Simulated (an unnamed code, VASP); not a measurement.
# One calculation of In2AsN, two programs

POSCAR

```
In2AsN
1.0
    3.8857293516      0.0000000000      0.0000000000
   -1.9428646758      3.3651403307      0.0000000000
    0.0000000000      0.0000000000      6.5723245600
N As In
1 1 2
Direct
    0.6666666667      0.3333333333      0.0019160996
    0.3333333333      0.6666666667      0.4898705545
    0.6666666667      0.3333333333      0.6723088923
    0.3333333333      0.6666666667      0.0859044537
```

File INCAR.step1:

```
SYSTEM = In2AsN
  ALGO = Normal
  EDIFF = 1E-5
  ENCUT = 520
  GGA = PE
  ISIF = 2
  ISMEAR = -1
  LASPH = .True.
  LCHARG = .False.
  LREAL = .False.
  LWAVE = .True.
  NBANDS = 26
  NELM = 100
  PREC = Accurate
  SIGMA = 0.02
```

The input INCAR.step2:

```
SYSTEM = In2AsN
  ALGO = Normal
  EDIFF = 1E-6
  ENCUT = 520
  GGA = PE
  HFSCREEN = 0.2079
  ISIF = 2
  ISMEAR = -1
  ISTART = 1
  LASPH = .True.
  LCHARG = .False.
  LHFCALC = .True.
  LREAL = .False.
  LWAVE = .False.
  NBANDS = 26
  NELM = 100
  PREC = Accurate
  PRECFOCK = Normal
  SIGMA = 0.02
```

File KPOINTS:

```
k-points
0
Gamma
  6 6 2
  0 0 0
```

Input for the unnamed code:

```yaml
crystal:
  lattice:
    - [3.8857293516, 0.0, 0.0]
    - [-1.9428646758, 3.3651403307, 0.0]
    - [0.0, 0.0, 6.57232456]
  atoms:
    - { symbol: "N", position: [0.6666666667, 0.3333333333, 0.0019160996] }
    - { symbol: As, position: [0.3333333333, 0.6666666667, 0.4898705545] }
    - { symbol: In, position: [0.6666666667, 0.3333333333, 0.6723088923] }
    - { symbol: In, position: [0.3333333333, 0.6666666667, 0.0859044537] }
kpoints:
  mp_grid: { grid: [6, 6, 2] }
hamiltonian:
  xc: hse06
scf:
  occupations: { method: fermi_dirac, width: 0.02 }
  n_extra_bands: 5
output:
  forces: true
  stress: true
  eigenvalues: true
  write_density: true
  write_potential: true
  elf: true
  volumetric_format: npy
```

Alike in both runs: task single point; functional HSE06; k mesh 6 × 6 × 2; occupations fermi-dirac, width 0.02 eV; no spin polarisation.

```csv
,VASP,unnamed code
version,VASP 6.6.1,unnamed code
potentials or method,"VASP PAW PBE potentials, release 64 (N, As, In_d)","plane waves, PAW"
plane-wave cutoff (eV),520,420
valence electrons in the cell,36,46
```

|  | VASP | unnamed code | unnamed code less VASP |
| --- | --- | --- | --- |
| pressure (GPa) | -0.5 | -0.5 | +0.05 |
| traceless stress, the component that is largest in VASP (GPa) | -0.06 | -0.06 | +0.009 |
| rms of the force components (eV/Å) | 0.020 | 0.031 | +0.0109 |

Atom by atom the forces differ by 0.016 eV/Å (rms over components). VASP's potentials hold 36 valence electrons a cell and the unnamed code's 46, so a difference there can come from the potentials and not from the codes. The unnamed code's warnings: filled band counts differ across k points, stress exchange threshold loose, stress scf threshold loose.

The k mesh is coarse, so the values compare programs but aren't converged.

How long it took:

|  | unnamed code | VASP |
| --- | --- | --- |
| wall time | 22 s | not given |
| run on | 4 threads | 1 core |
| processor | not recorded | Intel Xeon 6975P-C (Granite Rapids) |
| launch command | `dft run input.yaml --threads 4 --pin off --max-ram 3686MiB --backend cpu --events-out ev --progress --plain --runs-dir out` | `mpirun -np 1 vasp_std > vasp.out` |

Each time is that of a single run on a shared host, so it is rough. A time includes anything else that the run computed. The unnamed code was a development build.
